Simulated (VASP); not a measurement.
# HfMo (Pm-3m) in VASP: a series of runs

Runs on HfMo. Level: r2SCAN. Tasks: single point, relaxation of cell and atoms.

All numbers are computed with VASP 6.6.1; they aren't measurements. Logs are shortened: lines on timing, memory, paths and dates and some standing lists are left out, and cuts for length are marked.

**1. The cell of the first run**

The structure is cubic, space group Pm-3m (No. 221). Conventional cell: a = 3.311 Å, b = 3.311 Å, c = 3.311 Å, α = 90.00°, β = 90.00°, γ = 90.00°. Hf (site symmetry m-3m) has 8 Mo at 2.87 Å and 6 Hf at 3.31 Å within 3.8 Å. Within 3.8 Å of Mo (site symmetry m-3m) lie 8 Hf at 2.87 Å and 6 Mo at 3.31 Å.

**2. Single point, r2SCAN**

File POSCAR:

```
HfMo
1.0
    3.3110581779      0.0000000000      0.0000000000
    0.0000000000      3.3110581779      0.0000000000
    0.0000000000      0.0000000000      3.3110581779
Hf Mo
1 1
Direct
    0.0000000000      0.0000000000      0.0000000000
    0.5000000000      0.5000000000      0.5000000000
```

File INCAR.step1:

```
SYSTEM = HfMo
PREC = Accurate
ENCUT = 520
ISMEAR = 0
SIGMA = 0.1
LREAL = .FALSE.
LASPH = .TRUE.
NELM = 100
NBANDS = 19
GGA = PE
ALGO = Normal
EDIFF = 1E-4
LWAVE = .TRUE.
LCHARG = .FALSE.
```

File INCAR.step2:

```
SYSTEM = HfMo
PREC = Accurate
ENCUT = 520
EDIFF = 1E-6
ISMEAR = 0
SIGMA = 0.1
LREAL = .FALSE.
LASPH = .TRUE.
NELM = 100
ALGO = Normal
ISIF = 2
LWAVE = .FALSE.
LCHARG = .TRUE.
METAGGA = R2SCAN
LMIXTAU = .TRUE.
LELF = .TRUE.
LVHAR = .TRUE.
NBANDS = 19
ISTART = 1
```

File KPOINTS:

```
regular mesh
0
G
  6 6 6
  0 0 0
```

Potentials or basis: VASP PAW PBE potentials, release 64 (Hf_pv, Mo_sv).

Started as:

```bash
> cat potpaw_PBE.64/Hf_pv/POTCAR potpaw_PBE.64/Mo_sv/POTCAR > POTCAR
> cp INCAR.step1 INCAR
> mpirun -np 1 vasp_std > vasp.out
> cp INCAR.step2 INCAR
> mpirun -np 1 vasp_std > vasp.out
```

OUTCAR:

```text
SYSTEM = HfMo
   PREC = Accurate
   ENCUT = 520
   EDIFF = 1E-6
   ISMEAR = 0
   LREAL = .FALSE.
   LASPH = .TRUE.
   NELM = 100
   ISIF = 2
   METAGGA = R2SCAN
   ISTART = 1

 ion  position               nearest neighbor table
   1  0.000  0.000  0.000-   2 2.87   2 2.87   2 2.87   2 2.87   2 2.87   2 2.87   2 2.87   2 2.87

   2  0.500  0.500  0.500-   1 2.87   1 2.87   1 2.87   1 2.87   1 2.87   1 2.87   1 2.87   1 2.87

  LATTYP: Found a simple cubic cell.
 ALAT       =     3.3110581779

  Lattice vectors:

 A1 = (   3.3110581779,   0.0000000000,   0.0000000000)
 A2 = (   0.0000000000,   3.3110581779,   0.0000000000)
 A3 = (   0.0000000000,   0.0000000000,   3.3110581779)

Analysis of symmetry for initial positions (statically):
=====================================================================
 Subroutine PRICEL returns:
 Original cell was already a primitive cell.

 Routine SETGRP: Setting up the symmetry group for a
 simple cubic supercell.

 Subroutine GETGRP returns: Found 48 space group operations
 (whereof 48 operations were pure point group operations)
 out of a pool of 48 trial point group operations.

The static configuration has the point symmetry O_h .

Analysis of symmetry for dynamics (positions and initial velocities):
=====================================================================
 Subroutine PRICEL returns:
 Original cell was already a primitive cell.

 Routine SETGRP: Setting up the symmetry group for a
 simple cubic supercell.

 Subroutine GETGRP returns: Found 48 space group operations
 (whereof 48 operations were pure point group operations)
 out of a pool of 48 trial point group operations.

The dynamic configuration has the point symmetry O_h .

 Subroutine INISYM returns: Found 48 space group operations
 (whereof 48 operations are pure point group operations),
 and found     1 'primitive' translations

----------------------------------------------------------------------------------------

                                     Primitive cell

  volume of cell :      36.2995

  direct lattice vectors                    reciprocal lattice vectors
     3.311058178  0.000000000  0.000000000     0.302018251  0.000000000  0.000000000
     0.000000000  3.311058178  0.000000000     0.000000000  0.302018251  0.000000000
     0.000000000  0.000000000  3.311058178     0.000000000  0.000000000  0.302018251

  length of vectors
     3.311058178  3.311058178  3.311058178     0.302018251  0.302018251  0.302018251

  position of ions in fractional coordinates (direct lattice)
     0.000000000  0.000000000  0.000000000
     0.500000000  0.500000000  0.500000000

  ion indices of the primitive-cell ions
   primitive index   ion index
                 1           1
                 2           2

----------------------------------------------------------------------------------------

 KPOINTS: regular mesh

Automatic generation of k-mesh.
 Grid dimensions read from file:
 generate k-points for:    6    6    6

 Generating k-lattice:

  Cartesian coordinates                     Fractional coordinates (reciprocal lattice)
     0.050336375  0.000000000  0.000000000     0.166666667  0.000000000  0.000000000
     0.000000000  0.050336375  0.000000000     0.000000000  0.166666667  0.000000000
     0.000000000  0.000000000  0.050336375     0.000000000  0.000000000  0.166666667

  Length of vectors
     0.050336375  0.050336375  0.050336375

  Shift w.r.t. Gamma in fractional coordinates (k-lattice)
     0.000000000  0.000000000  0.000000000

 Subroutine IBZKPT returns following result:
 ===========================================

 Found     20 irreducible k-points:

 Following reciprocal coordinates:
            Coordinates               Weight
  0.000000  0.000000  0.000000      1.000000
  0.166667  0.000000  0.000000      6.000000
  0.333333  0.000000  0.000000      6.000000
  0.500000  0.000000  0.000000      3.000000
  0.166667  0.166667  0.000000     12.000000
  0.333333  0.166667  0.000000     24.000000
[... 12 lines left out ...]
  0.500000  0.500000  0.333333      6.000000
  0.500000  0.500000  0.500000      1.000000
   k-points           NKPTS =     20   k-points in BZ     NKDIM =     20   number of bands    NBANDS=     19
   number of dos      NEDOS =    301   number of ions     NIONS =      2
   total plane-waves  NPLWV =  21952
   dimension x,y,z NGX =    28 NGY =   28 NGZ =   28
   dimension x,y,z NGXF=    56 NGYF=   56 NGZF=   56
   ions per type =               1   1
   NGX,Y,Z   is equivalent  to a cutoff of  14.06, 14.06, 14.06 a.u.
   NGXF,Y,Z  is equivalent  to a cutoff of  28.12, 28.12, 28.12 a.u.
 SYSTEM =  HfMo
   PREC   = accura    normal or accurate (medium, high low for compatibility)
   ISTART =      1    job   : 0-new  1-cont  2-samecut
   ICHARG =      0    charge: 1-file 2-atom 10-const
   ISPIN  =      1    spin polarized calculation?
   LNONCOLLINEAR =      F non collinear calculations
[... 41 lines left out ...]
   NGX = 13   NGY = 13   NGZ = 13

 number of electron      23.9999999 magnetization

 Free energy of the ion-electron system (eV)
  ---------------------------------------------------
  ext. energy  EPLUGINS =         0.00000000
  ---------------------------------------------------
  free energy    TOTEN  =       -71.15696144 eV

  energy without entropy =      -71.14309203  energy(sigma->0) =      -71.15002673

 E-fermi :   7.6339     XC(G=0): -13.4598

 val. band max:        7.5529397313   @ k =   0.5000   0.3333   0.3333
 cond. band min:       7.6628863342   @ k =   0.5000   0.1667   0.1667
 fundamental gap:      0.1099466029
 Fermi energy:         7.6339294544

 k-point     1 :       0.0000    0.0000    0.0000
  band No.  band energies     occupation
      1     -54.1932      2.00000
      2     -27.5549      2.00000
      3     -27.5549      2.00000
      4     -27.5549      2.00000
      5     -22.8730      2.00000
      6     -22.8730      2.00000
[... 11 lines left out ...]
     18      14.7940      0.00000
     19      17.0372      0.00000

 k-point     2 :       0.1667    0.0000    0.0000
  band No.  band energies     occupation
      1     -54.1904      2.00000
      2     -27.5928      2.00000
      3     -27.5438      2.00000
      4     -27.5438      2.00000
      5     -22.9662      2.00000
      6     -22.8794      2.00000
[... 11 lines left out ...]
     18      14.3062      0.00000
     19      15.6647      0.00000

 k-point     3 :       0.3333    0.0000    0.0000
  band No.  band energies     occupation
      1     -54.1849      2.00000
      2     -27.6675      2.00000
      3     -27.5213      2.00000
      4     -27.5213      2.00000
      5     -23.1484      2.00000
      6     -22.8926      2.00000
[... 11 lines left out ...]
     18      13.2696      0.00000
     19      14.4175      0.00000

 k-point     4 :       0.5000    0.0000    0.0000
  band No.  band energies     occupation
      1     -54.1821      2.00000
      2     -27.7044      2.00000
      3     -27.5100      2.00000
      4     -27.5100      2.00000
      5     -23.2375      2.00000
      6     -22.8992      2.00000
[... 11 lines left out ...]
     18      12.6724      0.00000
     19      14.7067      0.00000

 k-point     5 :       0.1667    0.1667    0.0000
  band No.  band energies     occupation
      1     -54.1875      2.00000
      2     -27.6034      2.00000
      3     -27.5712      2.00000
      4     -27.5342      2.00000
      5     -22.9919      2.00000
      6     -22.9319      2.00000
[... 11 lines left out ...]
     18      14.8363      0.00000
     19      16.8240      0.00000
[... 246 lines left out ...]
      2     -27.6634      2.00000
      3     -27.6485      2.00000
      4     -27.6485      2.00000
      5     -23.0916      2.00000
      6     -23.0916      2.00000
[... 11 lines left out ...]
     18      15.4412      0.00000
     19      18.4619      0.00000

 k-point    18 :       0.5000    0.3333    0.3333
  band No.  band energies     occupation
      1     -54.1628      2.00000
      2     -27.7028      2.00000
      3     -27.6549      2.00000
      4     -27.6305      2.00000
      5     -23.1489      2.00000
      6     -23.1081      2.00000
[... 11 lines left out ...]
     18      17.1321      0.00000
     19      17.2513      0.00000

 k-point    19 :       0.5000    0.5000    0.3333
  band No.  band energies     occupation
      1     -54.1597      2.00000
      2     -27.6908      2.00000
      3     -27.6908      2.00000
      4     -27.6260      2.00000
      5     -23.1558      2.00000
      6     -23.1558      2.00000
[... 11 lines left out ...]
     18      17.3848      0.00000
     19      17.9475      0.00000

 k-point    20 :       0.5000    0.5000    0.5000
  band No.  band energies     occupation
      1     -54.1566      2.00000
      2     -27.6704      2.00000
      3     -27.6704      2.00000
      4     -27.6704      2.00000
      5     -23.1764      2.00000
      6     -23.1764      2.00000
[... 11 lines left out ...]
     18      16.7828      0.00000
     19      16.8867      0.00000

------------------------ aborting loop because EDIFF is reached ----------------------------------------

  FORCE on cell =-STRESS in cart. coord.  units (eV):
  Direction    XX          YY          ZZ          XY          YZ          ZX
  --------------------------------------------------------------------------------------
  -------------------------------------------------------------------------------------
  Total       -0.1475381     -0.1475381     -0.1475381      0.0000000     -0.0000000     -0.0000000
  in kB       -6.5119977     -6.5119977     -6.5119977      0.0000000     -0.0000000     -0.0000000
  external PRESSURE =      -6.5119977 kB  Pullay stress =       0.0000000 kB

 VOLUME and BASIS-vectors are now :
 -----------------------------------------------------------------------------
  energy-cutoff  :      520.00
  volume of cell :       36.30
      direct lattice vectors                 reciprocal lattice vectors
     3.311058178  0.000000000  0.000000000     0.302018251  0.000000000  0.000000000
     0.000000000  3.311058178  0.000000000     0.000000000  0.302018251  0.000000000
     0.000000000  0.000000000  3.311058178     0.000000000  0.000000000  0.302018251

 POSITION                                       TOTAL-FORCE (eV/Angst)
 -----------------------------------------------------------------------------------
      0.00000      0.00000      0.00000         0.000000      0.000000      0.000000
      1.65553      1.65553      1.65553         0.000000      0.000000      0.000000
 -----------------------------------------------------------------------------------
    total drift:                                0.000000      0.000000      0.000000

  FREE ENERGIE OF THE ION-ELECTRON SYSTEM (eV)
  ---------------------------------------------------
  free  energy   TOTEN  =       -71.1569614396 eV

  energy  without entropy=      -71.1430920253  energy(sigma->0) =      -71.15002673
```

Run time: 37 s. Hardware: 1 thread of Intel Xeon 8481C, shared host; peak memory 0.17 GiB.

Results:

- Free energy: -71.1570 eV
- Pressure: -0.7 GPa
- Band gap on the k mesh: zero (bands 12 and 13 overlap by 2.84 eV)

Caveat: the PAW data sets were made with another functional, which shifts forces and pressure a little; spin-orbit coupling is left out, which moves the levels of the heavy elements.

**3. Single point, r2SCAN**

This run uses another cell than the first one, of 18.64 Å³/atom.

File POSCAR:

```
HfMo
1.0
    3.3405330562      0.0000000000      0.0000000000
    0.0000000000      3.3405330562      0.0000000000
    0.0000000000      0.0000000000      3.3405330562
Hf Mo
1 1
Direct
    0.0000000000      0.0000000000      0.0000000000
    0.5000000000      0.5000000000      0.5000000000
```

File INCAR.step1:

```
ALGO = Normal ; EDIFF = 1E-4
ENCUT = 520 ; GGA = PE
ISMEAR = 0 ; LASPH = T
LCHARG = F ; LREAL = F
LWAVE = T ; NBANDS = 19
NELM = 100 ; PREC = Accurate
SIGMA = 0.1
```

File INCAR.step2:

```
ALGO = Normal ; EDIFF = 1E-7
ENCUT = 520 ; ISIF = 2
ISMEAR = 0 ; ISTART = 1
LASPH = T ; LCHARG = F
LMIXTAU = T ; LREAL = F
LWAVE = F ; METAGGA = R2SCAN
NBANDS = 19 ; NELM = 100
PREC = Accurate ; SIGMA = 0.1
```

File KPOINTS:

```
k-points
0
Gamma
  6 6 6
```

Potentials or basis: VASP PAW PBE potentials, release 64 (Hf_pv, Mo_sv).

Started as:

```bash
> cat potpaw_PBE.64/Hf_pv/POTCAR potpaw_PBE.64/Mo_sv/POTCAR > POTCAR
> cp INCAR.step1 INCAR
> mpirun -np 1 vasp_std > vasp.out
> cp INCAR.step2 INCAR
> mpirun -np 1 vasp_std > vasp.out
```

It took 49 s on 1 thread of Intel Xeon 8481C, shared host; peak memory 0.17 GiB.

The run converged. Its results:

```yaml
Free_energy: -71.1402 eV
Pressure: -4.9 GPa
Band_gap_on_the_k_mesh: zero (bands 12 and 13 overlap by 2.69 eV)
```

Levels at points of the mesh, in eV from the Fermi level:
```csv
k point,band 9,band 10,band 11,band 12,band 13,band 14,band 15,band 16
"(0.00, 0.00, 0.00)",-3.48,-3.48,0.50,0.50,0.50,4.05,4.05,6.97
"(0.50, 0.00, 0.00)",-2.91,-1.38,0.17,0.31,0.31,1.58,2.53,2.53
"(0.50, 0.50, 0.00)",-3.63,-1.42,-1.42,1.89,1.89,2.95,3.17,4.61
"(0.50, 0.50, 0.50)",-1.49,-1.49,-0.55,-0.55,-0.55,3.05,3.05,7.09
```

Caveat: the cell stands under tension; the PAW data sets were made with another functional, which shifts forces and pressure a little; spin-orbit coupling is left out, which moves the levels of the heavy elements.

**4. Relaxation of cell and atoms, r2SCAN**

This run uses another cell than the first one, of 18.64 Å³/atom.

POSCAR is that of step 3.

File INCAR.step1:

```
PREC = Accurate ; ENCUT = 600
ISMEAR = 0 ; SIGMA = 0.1
LREAL = False ; LASPH = True
NELM = 60 ; GGA = PE
ALGO = Normal ; EDIFF = 1E-4
LWAVE = True ; LCHARG = False
```

File INCAR.step2:

```
PREC = Accurate ; ENCUT = 600
EDIFF = 1E-6 ; ISMEAR = 0
SIGMA = 0.1 ; LREAL = False
LASPH = True ; NELM = 60
ALGO = Normal ; ISIF = 3
LWAVE = False ; LCHARG = False
METAGGA = R2SCAN ; LMIXTAU = True
IBRION = 2 ; NSW = 90
EDIFFG = -0.04 ; ISTART = 1
```

File KPOINTS:

```
regular mesh
0
Gamma
  6 6 6
```

Started as:

```bash
> cat potpaw_PBE.64/Hf_pv/POTCAR potpaw_PBE.64/Mo_sv/POTCAR > POTCAR
> cp INCAR.step1 INCAR
> mpirun -np 1 vasp_std > vasp.out
> cp INCAR.step2 INCAR
> mpirun -np 1 vasp_std > vasp.out
```

It took 2.1 min on 1 thread of Intel Xeon 8481C, shared host; peak memory 0.18 GiB.

Results (log left out):

```
Free energy                           : -71.1557 eV
Relaxed volume                        : 18.09 Å³/atom
Relaxed cell                          : a = 3.307 Å, b = 3.307 Å, c = 3.307 Å, α = 90.00°, β = 90.00°, γ = 90.00°
Space group after relaxing (to 0.1 Å) : Pm-3m (No. 221)
Energy gained by relaxing             : 8.7 meV/atom
Ionic steps                           : 3
Pressure after relaxing               : -0.1 GPa
Band gap on the k mesh                : zero (bands 12 and 13 overlap by 2.87 eV)
```

Step by step:
```
step  energy change (eV)  largest force (eV/Å)  pressure (GPa)  volume (Å³)
   1              0.0000                0.0000           -4.91        37.28
   2              0.0368                0.0000            9.60        34.28
   3             -0.0174                0.0000           -0.11        36.18
```

Final structure:
```yaml
crystal:
  lattice:
    - [3.30727, 0.00000, 0.00000]
    - [0.00000, 3.30727, 0.00000]
    - [0.00000, 0.00000, 3.30727]
  atoms:
    - { symbol: Hf, position: [0.00000, 0.00000, 0.00000] }
    - { symbol: Mo, position: [0.50000, 0.50000, 0.50000] }
```

Levels at points of the mesh, in eV from the Fermi level:
| k point | band 9 | band 10 | band 11 | band 12 | band 13 | band 14 | band 15 | band 16 |
| --- | --- | --- | --- | --- | --- | --- | --- | --- |
| (0.00, 0.00, 0.00) | -3.67 | -3.67 | 0.49 | 0.49 | 0.49 | 4.14 | 4.14 | 7.19 |
| (0.50, 0.00, 0.00) | -2.92 | -1.50 | 0.08 | 0.30 | 0.30 | 1.61 | 2.56 | 2.56 |
| (0.50, 0.50, 0.00) | -3.77 | -1.51 | -1.51 | 2.02 | 2.02 | 3.03 | 3.27 | 4.72 |
| (0.50, 0.50, 0.50) | -1.52 | -1.52 | -0.58 | -0.58 | -0.58 | 3.15 | 3.15 | 7.29 |

Caveat: the PAW data sets were made with another functional, which shifts forces and pressure a little; spin-orbit coupling is left out, which moves the levels of the heavy elements.

**5. Single point, r2SCAN**

File POSCAR:

```
HfMo
1.0
    3.3101451072      0.0000000000      0.0000000000
    0.0000000000      3.3101451072      0.0000000000
    0.0000000000      0.0000000000      3.3101451072
Hf Mo
1 1
Direct
    0.0000000000      0.0000000000      0.0000000000
    0.5000000000      0.5000000000      0.5000000000
```

File INCAR.step1:

```
PREC = Accurate
ENCUT = 520
ISMEAR = 0
SIGMA = 0.1
LREAL = F
LASPH = T
NELM = 60
NBANDS = 19
GGA = PE
ALGO = Normal
EDIFF = 1E-4
LWAVE = T
LCHARG = F
```

File INCAR.step2:

```
PREC = Accurate
ENCUT = 520
EDIFF = 1E-6
ISMEAR = 0
SIGMA = 0.1
LREAL = F
LASPH = T
NELM = 60
ALGO = Normal
ISIF = 2
LWAVE = F
LCHARG = F
METAGGA = R2SCAN
LMIXTAU = T
NBANDS = 19
ISTART = 1
```

File KPOINTS:

```
Automatic mesh
0
Gamma
  16 16 16
```

Started as:

```bash
> cat potpaw_PBE.64/Hf_pv/POTCAR potpaw_PBE.64/Mo_sv/POTCAR > POTCAR
> cp INCAR.step1 INCAR
> mpirun -np 1 vasp_std > vasp.out
> cp INCAR.step2 INCAR
> mpirun -np 1 vasp_std > vasp.out
```

Wall time 5.8 min (1 thread of Intel Xeon 8481C, shared host); peak memory 0.26 GiB.

The run converged. Its results:

| Quantity | Value |
| --- | --- |
| Free energy | -71.1520 eV |
| Pressure | -0.3 GPa |
| Band gap on the k mesh | zero (bands 12 and 13 overlap by 3.03 eV) |

Levels at points of the mesh, in eV from the Fermi level:
```tsv
k point	band 10	band 11	band 12	band 13	band 14	band 15
(0.00, 0.00, 0.00)	-3.67	0.46	0.46	0.46	4.11	4.11
(0.50, 0.00, 0.00)	-1.51	0.08	0.27	0.27	1.58	2.55
(0.50, 0.50, 0.00)	-1.53	-1.53	1.99	1.99	3.00	3.23
(0.50, 0.50, 0.50)	-1.54	-0.60	-0.60	-0.60	3.11	3.11
```

Caveat: the PAW data sets were made with another functional, which shifts forces and pressure a little; spin-orbit coupling is left out, which moves the levels of the heavy elements.

**6. Overview**

```tsv
task	cell	k mesh	cutoff (eV)	gap on the mesh (eV)	pressure (GPa)
single point	a = 3.311 Å, 2 atoms	6 × 6 × 6	520	none	-0.7
single point	a = 3.341 Å, 2 atoms	6 × 6 × 6	520	none	-4.9
relaxation of cell and atoms	relaxed from a = 3.341 Å, 2 atoms	6 × 6 × 6	600	none	-0.1
single point	a = 3.310 Å, 2 atoms	16 × 16 × 16	520	none	-0.3
```

Alike in all rows: level r2SCAN; potentials or basis VASP PAW PBE potentials, release 64 (Hf_pv, Mo_sv); no spin polarisation; smearing gaussian 0.1 eV.

Caveats: the PAW data sets were made with another functional, which shifts forces and pressure a little; spin-orbit coupling is left out, which moves the levels of the heavy elements; the cell stands under tension (at least some runs).

Total energies depend on the potentials used, so only differences within one code and one set of settings carry meaning.

The gap in the log of VASP goes by the Fermi energy; the results here count the filled bands.